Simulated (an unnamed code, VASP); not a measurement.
**One calculation of Ir, two programs**

```
Ir
1.0
    14.00000    0.00000    0.00000
     0.00000   14.40000    0.00000
     0.00000    0.00000   14.80000
Ir
1
Direct
  0.50000 0.50000 0.50000
```

Alike in both runs: task single point; functional LDA; k mesh 1 × 1 × 1; occupations fermi-dirac, width 0.01 eV; collinear spin.

|  | VASP | unnamed code |
| --- | --- | --- |
| version | VASP 6.6.1 | unnamed code |
| potentials or method | VASP PAW LDA potentials, release 64 (Ir), cutoff 400 eV | plane waves (420 eV) with PAW, scalar-relativistic |
| valence electrons in the cell | 9 | 17 |

```csv
,VASP,unnamed code,unnamed code less VASP
net moment per atom (μB),3.00,3.00,-0.001
size of the moment on the site where the two differ most (μB),2.44,3.00,+0.565
```

LDA's correlation is that of Perdew and Zunger in VASP and of Perdew and Wang (1992) in the unnamed code. Site moments also hang on the region over which each program counts them. VASP's potentials hold 9 valence electrons a cell and the unnamed code's 17, so a difference there can come from the potentials and not from the codes. The unnamed code's warnings: xc potential rough in thin density.

Neither program's run includes spin-orbit coupling.

Run times:

- unnamed code: 26 s of wall time on 4 threads of an Arm Neoverse V2, started by `dft run input.yaml --threads 4 --pin off --max-ram 8192MiB --backend cpu --events-out ev --progress --plain --runs-dir out`.

Each time is that of a single run on a shared host, so it is rough. A time includes anything else that the run computed. The unnamed code was a development build.
